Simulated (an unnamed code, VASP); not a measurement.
**InSb: VASP beside the unnamed code**

```
In Sb
1.0
     0.00000    3.27960    3.27960
     3.27960    0.00000    3.27960
     3.27960    3.27960    0.00000
In Sb
1 1
Direct
  0.00000 0.00000 0.00000
  0.25000 0.25000 0.25000
```

Alike in both runs: task single point; functional PBE0; k mesh 6 × 6 × 6; occupations gaussian, width 0.02 eV; no spin polarisation.

|  | VASP | unnamed code |
| --- | --- | --- |
| version | VASP 6.6.1 | unnamed code |
| potentials or method | VASP PAW PBE potentials, release 64 (In_d, Sb) | scalar-relativistic, plane waves, PAW |
| plane-wave cutoff (eV) | 400 | 420 |
| valence electrons in the cell | 18 | 28 |

```csv
,VASP,unnamed code,unnamed code less VASP
gap on the k mesh at the Fermi level (eV),0.85,0.78,-0.064
least direct gap on the mesh (eV),0.85,0.78,-0.064
pressure (GPa),-1.0,-0.4,+0.56
```

VASP's potentials hold 18 valence electrons a cell and the unnamed code's 28, so a difference there can come from the potentials and not from the codes. The unnamed code's warnings: stress exchange threshold loose, stress scf threshold loose.

Neither program's run includes spin-orbit coupling.

Run times:

- unnamed code: 12 s of wall time on 4 threads of an AMD EPYC 9R45 (Zen 5), started by `dft run input.yaml --threads 4 --pin off --max-ram 12288MiB --backend cpu --events-out ev --progress --plain --runs-dir out`.

Each run was timed once on a shared host, so it is rough. A time includes anything else that the run computed. The unnamed code was a development build. These times show the scale of the cost.
